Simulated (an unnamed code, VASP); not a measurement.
**One calculation of SiGe2, two programs**

File INCAR:

```
  PREC = Accurate
  ENCUT = 410
  EDIFF = 1E-6
  ISMEAR = 0
  SIGMA = 0.1
  LREAL = F
  LASPH = T
  NELM = 200
  ALGO = Normal
  ISIF = 2
  LWAVE = F
  LCHARG = F
  ISPIN = 2
  MAGMOM = 0 0 2
  LORBIT = 11
  LDIPOL = T
  IDIPOL = 3
  DIPOL = 0.5 0.5 0.297
  GGA = PE
  IVDW = 12
  NBANDS = 27
  GGA_COMPAT = F
  NELMDL = -8
```

The input KPOINTS:

```
regular mesh
0
Gamma
  9 9 1
```

File POSCAR:

```
SiGe2
1.0
    4.0226895335      0.0000000000      0.0000000000
   -2.0113447668      3.4837513276      0.0000000000
    0.0000000000      0.0000000000     17.7842610211
Ge Si
2 1
Direct
    0.3333333333      0.6666666667      0.2633936274
    0.6666666667      0.3333333333      0.2249179764
    0.4444444444      0.8888888889      0.4039673626
```

Input for the unnamed code:

```yaml
crystal:
  lattice:
    - [4.0226895335, 0.0, 0.0]
    - [-2.0113447668, 3.4837513276, 0.0]
    - [0.0, 0.0, 17.7842610211]
  atoms:
    - { symbol: Ge, position: [0.3333333333, 0.6666666667, 0.2633936274] }
    - { symbol: Ge, position: [0.6666666667, 0.3333333333, 0.2249179764] }
    - { symbol: Si, position: [0.4444444444, 0.8888888889, 0.4039673626], spin: 2.0 }
basis:
  ecutwfc: 420
kpoints:
  mp_grid: { grid: [9, 9, 1] }
hamiltonian:
  xc: pbe
  pseudopotentials: { kind: paw, paw: { folder: soft_1 } }
  dispersion: d3bj
scf:
  occupations: { method: gaussian, width: 0.1 }
output:
  forces: true
  eigenvalues: true
  populations: true
magnetization:
  spin_polarized: true
efield:
  axis: 3
  dipole_correction: true
  ramp_width: 0.04
```

Alike in both runs: task single point; functional PBE; dispersion D3(BJ); k mesh 9 × 9 × 1; occupations gaussian, width 0.1 eV; collinear spin.

|  | VASP | unnamed code |
| --- | --- | --- |
| version | VASP 6.6.1 | unnamed code |
| potentials or method | VASP PAW PBE potentials, release 64 (Ge_d, Si) | scalar-relativistic, plane waves, PAW |
| plane-wave cutoff (eV) | 410 | 420 |
| valence electrons in the cell | 32 | 32 |

The unnamed code gave:

| Item | Value |
| --- | --- |
| gap on the k mesh at the Fermi level (eV) | none |
| rms of the force components (eV/Å) | 0.608 |
| net moment per atom (μB) | 0.00 |

**Question.** Which values does VASP return?

**Answer.** gap on the k mesh at the Fermi level (eV): none; rms of the force components (eV/Å): 0.607; net moment per atom (μB): 0.00.

Atom by atom the forces differ by 0.002 eV/Å (rms over components). A gap of «none» marks a metal or a gap that the smearing closes. The unnamed code's warnings: seeded moment not kept.

How long it took:

- unnamed code: 21 s of wall time on 1 thread of an AMD EPYC 9R45 (Zen 5), started by `dft run input.yaml --threads 1 --pin off --max-ram 3072MiB --backend cpu --events-out ev --progress --plain --runs-dir out`.

Each run was timed once on a shared host, so it is rough. A time includes anything else that the run computed. The unnamed code was a development build.
